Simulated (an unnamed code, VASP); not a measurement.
TiS2: VASP beside the unnamed code

```
Ti S
1.0
     3.41297    0.00000    0.00000
    -1.70648    2.95572    0.00000
     0.00000    0.00000    6.46792
Ti S
1 2
Direct
  0.00000 0.00000 0.00000
  0.33672 0.67343 0.21964
  0.66667 0.33333 0.78036
```

Alike in both runs: task single point; functional PBE; k mesh 12 × 12 × 6; occupations gaussian, width 0.05 eV; non-collinear spin, spin-orbit coupling.

|  | VASP | unnamed code |
| --- | --- | --- |
| version | VASP 6.6.1 | unnamed code |
| potentials or method | VASP PAW PBE potentials, release 64 (Ti_sv, S), cutoff 500 eV | plane waves, PAW |
| valence electrons in the cell | 24 | 24 |

```tsv
	VASP	unnamed code	unnamed code less VASP
pressure (GPa)	0.0	0.0	+0.07
traceless stress, the component that is largest in VASP (GPa)	-0.43	-0.43	+0.001
rms of the force components (eV/Å)	0.030	0.030	0.0000
net moment per atom (μB)	0.00	0.00	0.000
```

Atom by atom the forces differ by 0.004 eV/Å (rms over components). The functional is the same, so the differences come from potentials, cutoffs and numerics.

Run times:

- unnamed code: 54 s of wall time on 4 threads of an Arm Neoverse V2, started by `dft run input.yaml --threads 4 --pin off --max-ram 7168MiB --backend cpu --events-out ev --progress --plain --runs-dir out`.

Each time is that of a single run on a host shared with other jobs, which can slow it. A time includes anything else that the run computed. The unnamed code was a development build. These times show the scale of the cost.
